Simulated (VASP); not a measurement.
Set up this calculation in VASP 6.6.1, as the native input.

| Quantity | Value |
| --- | --- |
| Task | single point |
| Functional | PBEsol |
| Potentials or basis | VASP PAW PBE potentials, release 64 (K_sv, Cl) |
| Cutoff | 520 eV |
| k mesh | 1 × 1 × 1 |
| Occupations | fermi-dirac, width 0.05 eV |
| Spin | no spin polarisation |
| Dipole correction | no |
| Further INCAR settings | LREAL = Auto; ALGO = Normal; EDIFF = 1e-06; NBANDS = 72 |

The structure of K7Cl8 (a cell with a defect) lies in POSCAR:

```
K7Cl8
1.0
    0.0000000000      6.2747260000      6.2747260000
    6.2747260000      0.0000000000      6.2747260000
    6.2747260000      6.2747260000      0.0000000000
K Cl
7 8
Direct
   -0.0473964919      0.1446118922     -0.1047376411
   -0.0628951766      0.4141296369      0.2814385839
   -0.0686404474      0.7422634869      0.5125960879
    0.5292661385      0.1222045393      0.0079844124
    0.4769371603      0.0497471921      0.5565262929
    0.5044284005      0.5643035250      0.0009960594
    0.3789488178      0.5671163968      0.5341109715
    0.2194836874      0.4114601976      0.4078265728
    0.1942475257      0.3007222945      0.8740859760
    0.2332611814      0.9961311458      0.2133399929
    0.2475088155      0.8102266139      0.7674837116
    0.7352910709      0.2453732641      0.2131328125
    0.6444504509      0.4623229763      0.6768343351
    0.8494155761      0.7818110305      0.2420583783
    0.7196489536      0.8346659280      0.8633843135
```

The input as run:

INCAR

```
ALGO = Normal ; EDIFF = 1E-6
ENCUT = 520 ; GGA = PS
ISIF = 2 ; ISMEAR = -1
LASPH = T ; LCHARG = F
LREAL = Auto ; LWAVE = F
NBANDS = 72 ; NELM = 60
PREC = Accurate ; SIGMA = 0.05
```

KPOINTS

```
k-points
0
Gamma
  1 1 1
```

Potentials or basis: VASP PAW PBE potentials, release 64 (K_sv, Cl).

Run with:

```console
$ cat potpaw_PBE.64/K_sv/POTCAR potpaw_PBE.64/Cl/POTCAR > POTCAR
$ mpirun -np 1 vasp_gam > vasp.out
```

It gave:

```json
{
 "Pressure": "0.9 GPa",
 "Largest force": "1.178 eV/Å",
 "Band gap on the k mesh": "zero (an odd number of electrons rules out a gap without spin polarisation)"
}
```

Caveat: the k points lie up to 0.87 Å⁻¹ apart, too coarse for converged energies and pressures of a metal; the PAW data sets were made with another functional, which shifts forces and pressure a little; an odd number of electrons without spin polarisation forces a metal; a magnetic or distorted state may lie lower.

Run time: 96 s on 1 thread of Intel(R) Xeon(R) Platinum 8488C (Sapphire Rapids), on a shared host, peak memory 0.61 GiB.
